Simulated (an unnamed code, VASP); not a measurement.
**One calculation of BN, two programs**

```
B N
1.0
     2.55394    0.00000    0.00000
    -1.27697    2.21178    0.00000
     0.00000    0.00000    4.22685
B N
2 2
Direct
  0.66667 0.33333 0.95241
  0.33333 0.66667 0.49972
  0.66667 0.33333 0.62528
  0.33333 0.66667 0.12528
```

Alike in both runs: task single point; functional r2SCAN; k mesh 12 × 12 × 6; occupations gaussian, width 0.05 eV; no spin polarisation.

```csv
,VASP,unnamed code
version,VASP 6.6.1,unnamed code
potentials or method,"VASP PAW PBE potentials, release 64 (B_h, N_h)","scalar-relativistic, plane waves, PAW"
plane-wave cutoff (eV),1460,500
valence electrons in the cell,16,16
```

|  | VASP | unnamed code | unnamed code less VASP |
| --- | --- | --- | --- |
| gap on the k mesh at the Fermi level (eV) | 3.54 | 3.55 | +0.018 |
| least direct gap on the mesh (eV) | 7.44 | 7.45 | +0.010 |
| pressure (GPa) | 2.2 | 2.7 | +0.48 |
| traceless stress, the component that is largest in VASP (GPa) | 6.88 | 6.78 | -0.099 |
| rms of the force components (eV/Å) | 3.235 | 3.230 | -0.0044 |

VASP's potentials were made for PBE, not for r2SCAN. Atom by atom the forces differ by 0.005 eV/Å (rms over components). With one functional, cell and mesh, what is left measures potentials, basis and numerics.

Cost of the runs:

- unnamed code: 12 s of wall time on 2 threads of an Intel Xeon at 2.5 GHz (Skylake/Cascade Lake), started by `dft run input.yaml --threads 2 --pin off --max-ram 5120MiB --backend cpu --events-out ev --progress --plain --runs-dir out`.

Each run was timed once on a shared host, so it is rough. A run may also have computed things that aren't shown. The unnamed code was a development build. These times show the scale of the cost.
